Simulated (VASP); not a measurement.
# Rh (P6_3/mmc) in VASP: single point with PBE

Aim: the single point of Rh with PBE.

All numbers are computed with VASP 6.6.1; they aren't measurements. Logs are shortened: lines on timing, memory, paths and dates and some standing lists are left out, and cuts for length are marked.

## Step 1: The cell of the first run

It takes space group P6_3/mmc (No. 194, hexagonal). The conventional cell has a = 2.731 Å, b = 2.731 Å, c = 4.428 Å, α = 90.00°, β = 90.00°, γ = 120.00°. Rh (site symmetry -6m2) has 12 Rh at 2.72 to 2.73 Å within 3.6 Å.

This isn't the form of Rh at room conditions, which is fcc.

## Step 2: Single point, PBE, collinear spin, zero start

INCAR reads:

```
SYSTEM = Rh
PREC = Accurate
ENCUT = 500
EDIFF = 1E-6
ISMEAR = 0
SIGMA = 0.1
LREAL = .FALSE.
LASPH = .TRUE.
NELM = 200
ALGO = Normal
ISIF = 2
LWAVE = .FALSE.
LCHARG = .FALSE.
ISPIN = 2
MAGMOM = 0 0
LORBIT = 11
LMAXMIX = 4
GGA = PE
NBANDS = 26
GGA_COMPAT = .FALSE.
```

KPOINTS reads:

```
regular mesh
0
G
  6 6 4
  0 0 0
```

POSCAR reads:

```
Rh
1.0
    2.7309790422      0.0000000000      0.0000000000
   -1.3654895211      2.3650972278      0.0000000000
    0.0000000000      0.0000000000      4.4284890000
Rh
2
Direct
    0.6666666667      0.3333333333      0.7500000000
    0.3333333333      0.6666666667      0.2500000000
```

Potentials or basis: VASP PAW PBE potentials, release 64 (Rh_pv).

On the command line:

```bash
$ cat potpaw_PBE.64/Rh_pv/POTCAR > POTCAR
$ mpirun -np 1 vasp_std > vasp.out
```

OUTCAR:

```text
SYSTEM = Rh
   PREC = Accurate
   ENCUT = 500
   EDIFF = 1E-6
   ISMEAR = 0
   LREAL = .FALSE.
   LASPH = .TRUE.
   NELM = 200
   ISIF = 2
   ISPIN = 2
   LORBIT = 11
   GGA = PE

 ion  position               nearest neighbor table
   1  0.667  0.333  0.750-   2 2.72   2 2.72   2 2.72   2 2.72   2 2.72   2 2.72
   2  0.333  0.667  0.250-   1 2.72   1 2.72   1 2.72   1 2.72   1 2.72   1 2.72

  LATTYP: Found a hexagonal cell.
 ALAT       =     2.7309790422
 C/A-ratio  =     1.6215756077

  Lattice vectors:

 A1 = (   2.7309790422,   0.0000000000,   0.0000000000)
 A2 = (  -1.3654895211,   2.3650972278,   0.0000000000)
 A3 = (   0.0000000000,   0.0000000000,   4.4284890000)

Analysis of symmetry for initial positions (statically):
=====================================================================
 Subroutine PRICEL returns:
 Original cell was already a primitive cell.

 Routine SETGRP: Setting up the symmetry group for a
 hexagonal supercell.

 Subroutine GETGRP returns: Found 24 space group operations
 (whereof 12 operations were pure point group operations)
 out of a pool of 24 trial point group operations.

The static configuration has the point symmetry D_3d.
 The point group associated with its full space group is D_6h.

Analysis of symmetry for dynamics (positions and initial velocities):
=====================================================================
 Subroutine PRICEL returns:
 Original cell was already a primitive cell.

 Routine SETGRP: Setting up the symmetry group for a
 hexagonal supercell.

 Subroutine GETGRP returns: Found 24 space group operations
 (whereof 12 operations were pure point group operations)
 out of a pool of 24 trial point group operations.

The dynamic configuration has the point symmetry D_3d.
 The point group associated with its full space group is D_6h.

Analysis of structural, dynamic, and magnetic symmetry:
=====================================================================
 Subroutine PRICEL returns:
 Original cell was already a primitive cell.

 Routine SETGRP: Setting up the symmetry group for a
 hexagonal supercell.

 Subroutine GETGRP returns: Found 24 space group operations
 (whereof 12 operations were pure point group operations)
 out of a pool of 24 trial point group operations.

The overall configuration has the point symmetry D_3d.
 The point group associated with its full space group is D_6h.

 Subroutine INISYM returns: Found 24 space group operations
 (whereof 12 operations are pure point group operations),
 and found     1 'primitive' translations
[... 113 lines left out ...]
  Fermi-wavevector in a.u.,A,eV,Ry     =   1.663314  3.143208 37.642066  2.766614
  Thomas-Fermi vector in A             =   2.750053
   LORBIT       =     11    0 simple, 1 ext, 2 COOP (PROOUT), +10 PAW based schemes
   GGA     = PE    functional components
   LHFCALC =     F    Hartree Fock is set to
   AEXX    =    0.0000 exact exchange contribution
   IVDW    =     0    specifies the selected vdW correction
   LEPSILON=     F    determine dielectric tensor
   LRPA    =     F    only Hartree local field effects (RPA)
 spin polarized calculation
 Gauss-broadening in eV      SIGMA  =   0.10
  energy-cutoff  :      500.00
  volume of cell :       28.60
 maximum number of plane-waves:       756
 NGX is ok and might be reduce to    20

 number of electron      30.0000011 magnetization      -0.0000130

 number of electron      30.0000011 magnetization       0.0000048

 Free energy of the ion-electron system (eV)
  ---------------------------------------------------
  ext. energy  EPLUGINS =         0.00000000
  ---------------------------------------------------
  free energy    TOTEN  =       -14.41685309 eV

  energy without entropy =      -14.40367823  energy(sigma->0) =      -14.41026566

 E-fermi :  11.1749     XC(G=0): -13.7777

 val. band max:       11.1744545755   @ k =   0.1667   0.1667   0.0000
 cond. band min:      11.1884249363   @ k =   0.3333   0.3333   0.0000
 fundamental gap:      0.0139703608
 Fermi energy:        11.1748857120

 spin component 1

 k-point     1 :       0.0000    0.0000    0.0000
  band No.  band energies     occupation
      1     -35.7879      1.00000
      2     -35.1765      1.00000
      3     -35.1765      1.00000
      4     -35.1387      1.00000
      5     -35.0836      1.00000
      6     -35.0836      1.00000
[... 598 lines left out ...]
     25      32.0147      0.00000
     26      32.0149      0.00000
 Fermi energy:        11.1748857120

 spin component 2

 k-point     1 :       0.0000    0.0000    0.0000
  band No.  band energies     occupation
      1     -35.7879      1.00000
      2     -35.1765      1.00000
      3     -35.1765      1.00000
      4     -35.1387      1.00000
      5     -35.0836      1.00000
      6     -35.0836      1.00000
[... 598 lines left out ...]
     25      32.0147      0.00000
     26      32.0149      0.00000

------------------------ aborting loop because EDIFF is reached ----------------------------------------

  FORCE on cell =-STRESS in cart. coord.  units (eV):
  Direction    XX          YY          ZZ          XY          YZ          ZX
  --------------------------------------------------------------------------------------
  -------------------------------------------------------------------------------------
  Total       -0.2757548     -0.2757548     -1.2232140      0.0000000      0.0000000      0.0000000
  in kB      -15.4458141    -15.4458141    -68.5156956      0.0000000      0.0000000      0.0000000
  external PRESSURE =     -33.1357746 kB  Pullay stress =       0.0000000 kB

 VOLUME and BASIS-vectors are now :
 -----------------------------------------------------------------------------
  energy-cutoff  :      500.00
  volume of cell :       28.60
      direct lattice vectors                 reciprocal lattice vectors
     2.730979042  0.000000000  0.000000000     0.366169049  0.211407799  0.000000000
    -1.365489521  2.365097228  0.000000000     0.000000000  0.422815599  0.000000000
     0.000000000  0.000000000  4.428489000     0.000000000  0.000000000  0.225810655

 POSITION                                       TOTAL-FORCE (eV/Angst)
 -----------------------------------------------------------------------------------
      1.36549      0.78837      3.32137        -0.000000      0.000000      0.000000
     -0.00000      1.57673      1.10712         0.000000      0.000000      0.000000
 -----------------------------------------------------------------------------------
    total drift:                               -0.000000      0.000000     -0.000000

  FREE ENERGIE OF THE ION-ELECTRON SYSTEM (eV)
  ---------------------------------------------------
  free  energy   TOTEN  =       -14.4168530933 eV

  energy  without entropy=      -14.4036782326  energy(sigma->0) =      -14.41026566

 total charge

# of ion       s       p       d       tot
------------------------------------------
    1        0.395   6.276   7.047  13.718
    2        0.395   6.276   7.047  13.718
--------------------------------------------------
tot          0.790  12.553  14.094  27.437

 magnetization (x)

# of ion       s       p       d       tot
------------------------------------------
    1        0.000   0.000   0.000   0.000
    2        0.000   0.000   0.000   0.000
--------------------------------------------------
tot          0.000   0.000   0.000   0.000
```

stdout:

```text
POSCAR found type information on POSCAR Rh
 POSCAR found :  1 types and       2 ions
 scaLAPACK will be used
 LDA part: xc-table for (Slater+PW92), standard interpolation
 POSCAR, INCAR and KPOINTS ok, starting setup
 FFT: planning ... GRIDC
 FFT: planning ... GRID_SOFT
 FFT: planning ... GRID
 WAVECAR not read
 entering main loop
```

Wall time 21 s (1 thread of Intel Xeon 8259CL, shared host); peak memory 0.16 GiB.

Results:

| Property | Result |
| --- | --- |
| Free energy | -14.4169 eV |
| Pressure | -3.3 GPa |
| Band gap on the k mesh | zero (filled and empty bands overlap) |
| Net moment | 0.00 μB per cell |
| Valence electrons inside the program's atomic spheres | Rh 13.72 |

Caveat: the k points lie up to 0.44 Å⁻¹ apart, too coarse for converged energies and pressures of a metal.
